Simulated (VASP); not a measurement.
# TiC (Cmmm) in VASP: relaxation of cell and atoms with PBE

Aim: the relaxation of cell and atoms of TiC with PBE.

Program: VASP 6.6.1. These are calculated values, not measurements. Logs are shortened: lines on timing, memory, paths and dates and some standing lists are left out, and cuts for length are marked.

### 1 The cell of the first run

The structure is orthorhombic, space group Cmmm (No. 65). The conventional cell has a = 2.648 Å, b = 5.422 Å, c = 7.170 Å, α = 90.00°, β = 90.00°, γ = 90.00°. Ti (site symmetry mm2) has 4 C at 2.28 to 2.96 Å and 7 Ti at 2.65 to 3.02 Å within 3.1 Å. Within 1.8 Å of C (site symmetry 2mm) lie 2 C at 1.31 to 1.34 Å.

The cell was generated, and may not be a known phase.

### 2 Relaxation of cell and atoms, PBE

File INCAR:

```
SYSTEM = TiC
PREC     = Accurate       ! precision mode
ENCUT    = 600            ! plane-wave cutoff, eV
EDIFF    = 1E-7           ! SCF threshold, eV
ISMEAR   = 0              ! smearing method
SIGMA    = 0.1            ! smearing width, eV
LREAL    = .FALSE.        ! projectors in reciprocal space
LASPH    = .TRUE.         ! aspherical terms in the spheres
NELM     = 60             ! most SCF steps
ALGO     = Normal         ! electronic algorithm
ISIF     = 3              ! what is computed and relaxed
LWAVE    = .FALSE.        ! write WAVECAR
LCHARG   = .FALSE.        ! write CHGCAR
GGA      = PE             ! functional
IBRION   = 2              ! ionic algorithm
NSW      = 100            ! ionic steps
EDIFFG   = -0.01          ! ionic threshold
```

File KPOINTS:

```
Automatic mesh
0
G
  20 20 8
  0 0 0
```

File POSCAR:

```
TiC
1.0
    1.3241260919     -2.7110041265      0.0000000000
    1.3241260919      2.7110041265      0.0000000000
    0.0000000000      0.0000000000      7.1695490142
Ti C
2 2
Direct
    0.0000000000      0.0000000000      0.3052824469
    0.0000000000      0.0000000000      0.6947175531
    0.2469961658      0.2469961658      0.0000000000
    0.7530038342      0.7530038342      0.0000000000
```

Potentials or basis: VASP PAW PBE potentials, release 64 (Ti_sv, C).

Command:

```
$ cat potpaw_PBE.64/Ti_sv/POTCAR potpaw_PBE.64/C/POTCAR > POTCAR
$ mpirun -np 1 vasp_std > vasp.out
```

OUTCAR:

```text
SYSTEM = TiC
   PREC = Accurate
   ENCUT = 600
   EDIFF = 1E-7
   ISMEAR = 0
   LREAL = .FALSE.
   LASPH = .TRUE.
   NELM = 60
   ISIF = 3
   GGA = PE
   IBRION = 2
   NSW = 100
   EDIFFG = -0.01

 ion  position               nearest neighbor table
   1  0.000  0.000  0.305-   3 2.28   4 2.28   2 2.79
   2  0.000  0.000  0.695-   3 2.28   4 2.28   1 2.79
   3  0.247  0.247  0.000-   4 1.31   4 1.34   2 2.28   1 2.28
   4  0.753  0.753  0.000-   3 1.31   3 1.34   1 2.28   2 2.28

  LATTYP: Found a base centered orthorhombic cell.
 ALAT       =     2.6482521838
 B/A-ratio  =     2.0473912138
 C/A-ratio  =     2.7072757867

  Lattice vectors:

 A1 = (   1.3241260919,  -2.7110041265,   0.0000000000)
 A2 = (   1.3241260919,   2.7110041265,   0.0000000000)
 A3 = (   0.0000000000,   0.0000000000,   7.1695490142)

Analysis of symmetry for initial positions (statically):
=====================================================================
 Subroutine PRICEL returns:
 Original cell was already a primitive cell.

 Routine SETGRP: Setting up the symmetry group for a
 base centered orthorhombic supercell.

 Subroutine GETGRP returns: Found  8 space group operations
 (whereof  8 operations were pure point group operations)
 out of a pool of  8 trial point group operations.

The static configuration has the point symmetry D_2h.

Analysis of symmetry for dynamics (positions and initial velocities):
=====================================================================
 Subroutine PRICEL returns:
 Original cell was already a primitive cell.

 Routine SETGRP: Setting up the symmetry group for a
 base centered orthorhombic supercell.

 Subroutine GETGRP returns: Found  8 space group operations
 (whereof  8 operations were pure point group operations)
 out of a pool of  8 trial point group operations.

The dynamic configuration has the point symmetry D_2h.

 Subroutine INISYM returns: Found  8 space group operations
 (whereof  8 operations are pure point group operations),
 and found     1 'primitive' translations

----------------------------------------------------------------------------------------

                                     Primitive cell

  volume of cell :      51.4732

  direct lattice vectors                    reciprocal lattice vectors
     1.324126092 -2.711004127  0.000000000     0.377607543 -0.184433508  0.000000000
     1.324126092  2.711004127  0.000000000     0.377607543  0.184433508  0.000000000
     0.000000000  0.000000000  7.169549014     0.000000000  0.000000000  0.139478787

  length of vectors
     3.017093515  3.017093515  7.169549014     0.420241806  0.420241806  0.139478787

  position of ions in fractional coordinates (direct lattice)
     0.000000000  0.000000000  0.305282447
     0.000000000  0.000000000  0.694717553
     0.246996166  0.246996166  0.000000000
     0.753003834  0.753003834  0.000000000

  ion indices of the primitive-cell ions
   primitive index   ion index
                 1           1
                 2           2
                 3           3
                 4           4

----------------------------------------------------------------------------------------

 KPOINTS: Automatic mesh

Automatic generation of k-mesh.
 Grid dimensions read from file:
 generate k-points for:   20   20    8

 Generating k-lattice:

  Cartesian coordinates                     Fractional coordinates (reciprocal lattice)
     0.018880377 -0.009221675  0.000000000     0.050000000  0.000000000  0.000000000
     0.018880377  0.009221675  0.000000000     0.000000000  0.050000000  0.000000000
     0.000000000  0.000000000  0.017434848     0.000000000  0.000000000  0.125000000

  Length of vectors
     0.021012090  0.021012090  0.017434848

  Shift w.r.t. Gamma in fractional coordinates (k-lattice)
     0.000000000  0.000000000  0.000000000

 Subroutine IBZKPT returns following result:
 ===========================================

 Found    555 irreducible k-points:

 Following reciprocal coordinates:
            Coordinates               Weight
  0.000000  0.000000  0.000000      1.000000
  0.050000 -0.000000  0.000000      4.000000
  0.100000  0.000000  0.000000      4.000000
  0.150000  0.000000  0.000000      4.000000
  0.200000  0.000000  0.000000      4.000000
  0.250000  0.000000  0.000000      4.000000
[... 16 lines left out ...]
 -0.400000  0.050000  0.000000      4.000000
 -0.350000  0.050000  0.000000      4.000000
 [... further k-points ...]
   k-points           NKPTS =    555   k-points in BZ     NKDIM =    555   number of bands    NBANDS=     20
   number of dos      NEDOS =    301   number of ions     NIONS =      4
   total plane-waves  NPLWV =  34560
   dimension x,y,z NGX =    24 NGY =   24 NGZ =   60
   dimension x,y,z NGXF=    48 NGYF=   48 NGZF=  120
   ions per type =               2   2
   NGX,Y,Z   is equivalent  to a cutoff of  13.22, 13.22, 13.91 a.u.
   NGXF,Y,Z  is equivalent  to a cutoff of  26.45, 26.45, 27.83 a.u.
 SYSTEM =  TiC
   PREC   = accura    normal or accurate (medium, high low for compatibility)
   ISTART =      0    job   : 0-new  1-cont  2-samecut
   ICHARG =      2    charge: 1-file 2-atom 10-const
   ISPIN  =      1    spin polarized calculation?
   LNONCOLLINEAR =      F non collinear calculations
   LSORBIT =      F    spin-orbit coupling
   LASPH  =      T    aspherical Exc in radial PAW
   ENCUT  =  600.0 eV  44.10 Ry    6.64 a.u.   6.03  6.03 14.32*2*pi/ulx,y,z
   NELM   =     60;   NELMIN=  2; NELMDL= -5     # of ELM steps
   EDIFF  = 0.1E-06   stopping-criterion for ELM
   LREAL  =      F    real-space projection
   EDIFFG = -.1E-01   stopping-criterion for IOM
   NSW    =    100    number of steps for IOM
   IBRION =      2    ionic relax: 0-MD 1-quasi-New 2-CG
   NFREE  =      1    steps in history (QN), initial steepest desc. (CG)
   ISIF   =      3    stress and relaxation
   ISYM   =      2    0-nonsym 1-usesym 2-fastsym
   POTIM  = 0.5000    time-step for ionic-motion
   TEBEG  =    0.0;   TEEND  =   0.0 temperature during run
   PSTRESS=    0.0 pullay stress
   NELECT =      32.0000    total number of electrons
   NUPDOWN=      -1.0000    fix difference up-down
   EMIN   =  10.00;   EMAX   =-10.00  energy-range for DOS
   EFERMI =   0.00;   METHOD = LEGACY
   ISMEAR =     0;   SIGMA  =   0.10  broadening in eV -4-tet -1-fermi 0-gaus
   EFERMI_NEDOS =   21; number of points for ismear=-14 and -15
   IALGO  =     38    algorithm
   IMIX   =      4    mixing-type and parameters
     AMIX     =   0.40;   BMIX     =  1.00
     AMIX_MAG =   1.60;   BMIX_MAG =  1.00
  volume/ion in A,a.u.               =      12.87        86.84
  Fermi-wavevector in a.u.,A,eV,Ry     =   1.397219  2.640360 26.561565  1.952220
  Thomas-Fermi vector in A             =   2.520496
   LORBIT       =      0    0 simple, 1 ext, 2 COOP (PROOUT), +10 PAW based schemes
   GGA     = PE    functional components
   LHFCALC =     F    Hartree Fock is set to
   AEXX    =    0.0000 exact exchange contribution
   IVDW    =     0    specifies the selected vdW correction
   LEPSILON=     F    determine dielectric tensor
   LRPA    =     F    only Hartree local field effects (RPA)
 conjugate gradient relaxation of ions
 non-spin polarized calculation
 Gauss-broadening in eV      SIGMA  =   0.10
  energy-cutoff  :      600.00
  volume of cell :       51.47
 maximum number of plane-waves:      1744
   NGX = 13   NGY = 13   NGZ = 29

--------------------------------------- Ionic step        1  -------------------------------------------

 number of electron      31.9999999 magnetization

 Free energy of the ion-electron system (eV)
  ---------------------------------------------------
  ext. energy  EPLUGINS =         0.00000000
  ---------------------------------------------------
  free energy    TOTEN  =       -30.91095140 eV

  energy without entropy =      -30.89761277  energy(sigma->0) =      -30.90428208

------------------------ aborting loop because EDIFF is reached ----------------------------------------

  FORCE on cell =-STRESS in cart. coord.  units (eV):
  Direction    XX          YY          ZZ          XY          YZ          ZX
  --------------------------------------------------------------------------------------
  -------------------------------------------------------------------------------------
  Total       -0.3128224      0.2429945     -0.0947998      0.0000000      0.0000000      0.0000000
  in kB       -9.7370420      7.5635504     -2.9507789      0.0000000      0.0000000      0.0000000
  external PRESSURE =      -1.7080901 kB  Pullay stress =       0.0000000 kB
[... 95 lines left out ...]
  FREE ENERGIE OF THE ION-ELECTRON SYSTEM (eV)
  ---------------------------------------------------
  free  energy   TOTEN  =       -30.9124864192 eV

  energy  without entropy=      -30.8992438313  energy(sigma->0) =      -30.90586513

[... ionic steps 4 to 7 ...]

--------------------------------------- Ionic step        8  -------------------------------------------

 number of electron      32.0000001 magnetization

------------------------ aborting loop because EDIFF is reached ----------------------------------------

  FORCE on cell =-STRESS in cart. coord.  units (eV):
  Direction    XX          YY          ZZ          XY          YZ          ZX
  --------------------------------------------------------------------------------------
  -------------------------------------------------------------------------------------
  Total       -0.0036667      0.0081629      0.0212187     -0.0000000      0.0000000      0.0000000
  in kB       -0.1138705      0.2534984      0.6589483     -0.0000000      0.0000000      0.0000000
  external PRESSURE =       0.2661921 kB  Pullay stress =       0.0000000 kB
[... 61 lines left out ...]
  energy  without entropy=      -30.8995030422  energy(sigma->0) =      -30.90631971

--------------------------------------- Ionic step       10  -------------------------------------------

 number of electron      32.0000001 magnetization

 Free energy of the ion-electron system (eV)
  ---------------------------------------------------
  ext. energy  EPLUGINS =         0.00000000
  ---------------------------------------------------
  free energy    TOTEN  =       -30.91321843 eV

  energy without entropy =      -30.89957622  energy(sigma->0) =      -30.90639732

 E-fermi :   7.6060     XC(G=0): -11.3048

 val. band max:        7.6058774740   @ k =   0.0500  -0.0000   0.5000
 cond. band min:       7.6065956891   @ k =  -0.2500   0.2500   0.0000
 fundamental gap:      0.0007182152
 Fermi energy:         7.6059872552

 k-point     1 :       0.0000    0.0000    0.0000
  band No.  band energies     occupation
      1     -49.2940      2.00000
      2     -49.2603      2.00000
      3     -25.8735      2.00000
      4     -25.6007      2.00000
      5     -25.2813      2.00000
      6     -25.2578      2.00000
[... 12 lines left out ...]
     19       9.5936      0.00000
[... 513 lines left out ...]
      4     -25.5616      2.00000
      5     -25.5351      2.00000
      6     -25.5151      2.00000
[... 12 lines left out ...]
     19       9.0451      0.00000
     20       9.3936      0.00000

 [... further k-points ...]

------------------------ aborting loop because EDIFF is reached ----------------------------------------

  FORCE on cell =-STRESS in cart. coord.  units (eV):
  Direction    XX          YY          ZZ          XY          YZ          ZX
  --------------------------------------------------------------------------------------
  -------------------------------------------------------------------------------------
  Total       -0.0060365      0.0064249      0.0184092      0.0000000      0.0000000      0.0000000
  in kB       -0.1874501      0.1995127      0.5716610      0.0000000      0.0000000      0.0000000
  external PRESSURE =       0.1945745 kB  Pullay stress =       0.0000000 kB
[... 19 lines left out ...]
  FREE ENERGIE OF THE ION-ELECTRON SYSTEM (eV)
  ---------------------------------------------------
  free  energy   TOTEN  =       -30.9132184264 eV

  energy  without entropy=      -30.8995762174  energy(sigma->0) =      -30.90639732

 reached required accuracy - stopping structural energy minimisation
```

Run time: 26 min. Hardware: 1 thread of Intel Xeon 6975P-C (Granite Rapids), shared host; peak memory 0.71 GiB.

What came out:

```yaml
Free_energy: -30.9132 eV
Relaxed_volume: 12.90 Å³/atom
Relaxed_cell: a = 3.029 Å, b = 3.029 Å, c = 7.162 Å, α = 90.00°, β = 90.00°, γ = 128.24°
Space_group_after_relaxing_to_0.1_Å: Cmmm (No. 65)
Energy_gained_by_relaxing: 0.6 meV/atom
Ionic_steps: 10
Pressure_after_relaxing: 0.0 GPa
Largest_force_after_relaxing: 0.004 eV/Å
Band_gap_on_the_k_mesh: zero (bands 16 and 17 overlap by 1.63 eV)
```

Forces in eV/Å, atoms in the order of the input:
```
Ti   0.000  0.000  0.003
Ti   0.000  0.000 -0.003
C   -0.004  0.000  0.000
C    0.004  0.000  0.000
```

The path:
```
step  energy change (eV)  largest force (eV/Å)  pressure (GPa)  volume (Å³)
   1              0.0000                0.4921           -0.17        51.47
   2              0.0823                4.0212            1.17        51.37
   3             -0.0015                0.0254           -0.08        51.46
   4             -0.0015                0.0353           -0.08        51.46
   5             -0.0018                0.0186            0.59        51.41
   6             -0.0019                0.0038            0.36        51.43
   7             -0.0023                0.0185            0.06        51.57
   8             -0.0023                0.0208            0.03        51.59
   9             -0.0022                0.1257           -0.02        51.61
  10             -0.0023                0.0036            0.02        51.60
```

Final structure:
```cif
data_structure
_symmetry_space_group_name_H-M 'P 1'
_symmetry_Int_Tables_number 1
_cell_length_a 3.0285
_cell_length_b 3.0285
_cell_length_c 7.1617
_cell_angle_alpha 90.000
_cell_angle_beta 90.000
_cell_angle_gamma 128.236
_cell_volume 51.60
loop_
_atom_site_label
_atom_site_type_symbol
_atom_site_fract_x
_atom_site_fract_y
_atom_site_fract_z
_atom_site_occupancy
Ti1 Ti 0.00000 0.00000 0.30525 1
Ti2 Ti 0.00000 0.00000 0.69475 1
C1 C 0.24802 0.24802 0.00000 1
C2 C 0.75198 0.75198 0.00000 1
```

Levels at points of the mesh, in eV from the Fermi level:
```tsv
k point	band 14	band 15	band 16	band 17	band 18	band 19
(0.00, 0.00, 0.00)	-2.42	-0.97	-0.07	0.15	1.97	1.99
(0.50, 0.00, 0.00)	-2.48	-1.32	-1.23	-0.79	0.73	1.64
(0.50, 0.50, 0.00)	-1.51	-1.29	-0.51	0.12	1.45	2.01
(0.00, 0.00, 0.50)	-2.72	-1.02	-0.05	0.14	1.70	2.06
(0.50, 0.00, 0.50)	-2.41	-1.72	-0.53	-0.37	0.69	1.27
(0.50, 0.50, 0.50)	-1.70	-1.30	0.23	0.55	1.18	1.77
```
